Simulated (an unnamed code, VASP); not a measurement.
One calculation of Cu2O, two programs

The input POSCAR:

```
Cu2O
1.0
    4.4159235101      0.0000000000      0.0000000000
    0.0000000000      4.4159235101      0.0000000000
    0.0000000000      0.0000000000      4.4159235101
Cu O
4 2
Direct
    0.2500000000      0.2500000000      0.7500000000
    0.7500000000      0.2500000000      0.2500000000
    0.2500000000      0.7500000000      0.2500000000
    0.7500000000      0.7500000000      0.7500000000
    0.5000000000      0.5000000000      0.5000000000
    0.0000000000      0.0000000000      0.0000000000
```

Contents of INCAR.step1:

```
SYSTEM = Cu2O
  PREC = Accurate
  ENCUT = 520
  EDIFF = 1E-5
  ISMEAR = 0
  SIGMA = 0.01
  LREAL = .FALSE.
  LASPH = .TRUE.
  NELM = 120
  ALGO = Normal
  ISIF = 2
  LWAVE = .TRUE.
  LCHARG = .FALSE.
  GGA = PE
  NBANDS = 37
  GGA_COMPAT = .FALSE.
  KPAR = 4
```

File INCAR.step2:

```
SYSTEM = Cu2O
  PREC = Accurate
  ENCUT = 520
  EDIFF = 1E-6
  ISMEAR = 0
  SIGMA = 0.01
  LREAL = .FALSE.
  LASPH = .TRUE.
  NELM = 120
  ALGO = Normal
  ISIF = 2
  LWAVE = .FALSE.
  LCHARG = .FALSE.
  GGA = PE
  LHFCALC = .TRUE.
  HFSCREEN = 0.2079
  PRECFOCK = Normal
  ISTART = 1
  NBANDS = 37
  GGA_COMPAT = .FALSE.
  KPAR = 4
```

Contents of KPOINTS:

```
Automatic mesh
0
G
  4 4 4
  0 0 0
```

Input for the unnamed code:

```yaml
crystal:
  lattice:
    - [4.4159235101, 0.0, 0.0]
    - [0.0, 4.4159235101, 0.0]
    - [0.0, 0.0, 4.4159235101]
  atoms:
    - { symbol: Cu, position: [0.25, 0.25, 0.75] }
    - { symbol: Cu, position: [0.75, 0.25, 0.25] }
    - { symbol: Cu, position: [0.25, 0.75, 0.25] }
    - { symbol: Cu, position: [0.75, 0.75, 0.75] }
    - { symbol: O, position: [0.5, 0.5, 0.5] }
    - { symbol: O, position: [0.0, 0.0, 0.0] }
kpoints:
  mp_grid: { grid: [4, 4, 4] }
  band_path:
    path: [[0.0, 0.0, 0.0], [0.0, 0.5, 0.0], [0.5, 0.5, 0.0], [0.5, 0.5, 0.5]]
    npoints: 1
hamiltonian:
  xc: hse06
scf:
  occupations: { method: fixed }
  n_extra_bands: 5
output:
  forces: true
  stress: true
  eigenvalues: true
```

Change from the starting cell: hydrostatic strain +4.0%.

Alike in both runs: task single point; functional HSE06; k mesh 4 × 4 × 4; no spin polarisation.

```csv
,VASP,unnamed code
version,VASP 6.6.1,unnamed code
potentials or method,"VASP PAW PBE potentials, release 64 (Cu, O)","plane waves, PAW"
plane-wave cutoff (eV),520,420
occupations,"gaussian, width 0.01 eV",fixed
valence electrons in the cell,56,88
```

```csv
,VASP,unnamed code,unnamed code less VASP
gap on the k mesh at the Fermi level (eV),1.74,1.73,-0.010
pressure (GPa),-7.9,-8.4,-0.49
```

VASP's potentials hold 56 valence electrons a cell and the unnamed code's 88, so a difference there can come from the potentials and not from the codes. The unnamed code's warnings: stress exchange threshold loose, stress scf threshold loose.

How long it took:

- unnamed code: 26 s of wall time on 1 NVIDIA H100 GPU, with 2 threads of an AMD EPYC 7R13 (Zen 3).

Each time is that of a single run on a host shared with other jobs, which can slow it. A time includes anything else that the run computed. The unnamed code was a development build. These times show the scale of the cost.
